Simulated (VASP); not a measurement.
Tc:

```
CELL_PARAMETERS angstrom
0.00000 1.95982 1.93050
1.95982 0.00000 1.93050
1.95982 1.95982 0.00000
ATOMIC_POSITIONS crystal
Tc 0.00000 0.00000 0.00000
```

This cell differs from its parent crystal: z stretched by -1 % at fixed volume.

Base run:

| Quantity | Value |
| --- | --- |
| Program | VASP 6.6.1 |
| Functional | PBE |
| Potentials or basis | VASP PAW PBE potentials, release 64 (Tc_pv) |
| Cutoff | 400 eV |
| k mesh | 14 × 14 × 14 |
| Occupations | fermi-dirac, width 0.05 eV |
| Spin | no spin polarisation |

Its results: band gap on the k mesh zero (an odd number of electrons rules out a gap without spin polarisation); pressure -7.9 GPa.

Q: The run is repeated on the same cell with these changes: cutoff from 400 eV to 500 eV; further incar settings from ALGO = Normal; EDIFF = 1e-08; NBANDS = 12 to ALGO = Normal; EDIFF = 1e-06; NBANDS = 12. What comes out?

A: Band gap on the k mesh zero (an odd number of electrons rules out a gap without spin polarisation); pressure -6.9 GPa.

Caveats: the cell stands under tension.

Timing: two timed runs behind this took 24 s of wall time each, on one MPI rank of AMD EPYC 7R13 (Zen 3). Among them: PBE single point, 24 s. Launch command: `mpirun -np 1 vasp_std > vasp.out`. The hosts were shared with other jobs.
